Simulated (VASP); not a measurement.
## Sr2SO: single point with PBE

Crystal: Sr2SO.

```
O Sr S
1.0
     4.02088    0.00000    0.00000
     0.00000    4.02088    0.00000
     0.00000    0.00000    5.69189
O Sr S
1 2 1
Direct
  0.00000 0.00000 0.00000
  0.00000 0.00000 0.50000
  0.50000 0.50000 0.00000
  0.50000 0.50000 0.50000
```

```yaml
Program: VASP 6.6.1
Task: single point
Functional: PBE
Potentials_or_basis: VASP PAW PBE potentials, release 64 (O, Sr_sv, S)
Cutoff: 520 eV
k_mesh: 6 × 6 × 4
Occupations: gaussian, width 0.01 eV
Spin: non-collinear spin, zero start, spin-orbit coupling
Starting_moments: "[[0.0, 0.0, 0.0], [0.0, 0.0, 0.0], [0.0, 0.0, 0.0], [0.0, 0.0, 0.0]] μB"
Dipole_correction: no
Further_INCAR_settings: ALGO = Normal; EDIFF = 1e-06; NBANDS = 46
```

```json
{
  "Pressure": "0.9 GPa",
  "Net moment": "0.00 μB per cell",
  "Valence electrons inside the program's atomic spheres": "O 4.87; Sr 8.08, 8.01; S 3.85"
}
```

Moments on the atoms (μB; x, y, z):
```
O   0.00 0.00 0.00
Sr  0.00 0.00 0.00
Sr  0.00 0.00 0.00
S   0.00 0.00 0.00
```

Run time: 7.6 min on 1 thread of Intel(R) Xeon(R) Processor (Emerald Rapids) (shared host), peak memory 0.45 GiB.
